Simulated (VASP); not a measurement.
Slab: PtSe2, a slab with vacuum.

```
Pt Se
1.0
     3.55468    0.00000    0.00000
    -1.77734    3.07844    0.00000
     0.00000    0.00000   30.06206
Pt Se
1 2
Direct
  0.00000 0.00000 0.29938
  0.33333 0.66667 0.34600
  0.66667 0.33333 0.25277
```

This cell differs from its parent crystal: strain -4.0%.

Base run:

* Program: VASP 6.6.1
* Functional: PBE
* Potentials or basis: VASP PAW PBE potentials, release 64 (Pt, Se)
* Cutoff: 520 eV
* k mesh: 12 × 12 × 1
* Occupations: fermi-dirac, width 0.02 eV
* Spin: no spin polarisation

Its results: band gap on the k mesh 1.05 eV, indirect (least direct gap 1.47 eV); largest force 0.255 eV/Å.

The run is repeated on the same cell with these changes: functional from PBE to r2SCAN; occupations from fermi-dirac, width 0.02 eV to gaussian, width 0.01 eV. What comes out?

Band gap on the k mesh 1.24 eV, indirect (least direct gap 1.70 eV); largest force 0.018 eV/Å.

Caveats: spin-orbit coupling is left out, which moves the levels of the heavy elements; the PAW data sets were made with another functional, which shifts forces and pressure a little (some runs).

A k mesh can miss the band edges.

Wall-clock times with 3 atoms in the input: PBE single point, 2.2 min; r2SCAN single point, 7.6 min. They ran on one MPI rank of AMD EPYC 9R45 (Zen 5). Launch command: `mpirun -np 1 vasp_std > vasp.out`. This isn't a like-for-like benchmark. The hosts were shared, so the times are rough.
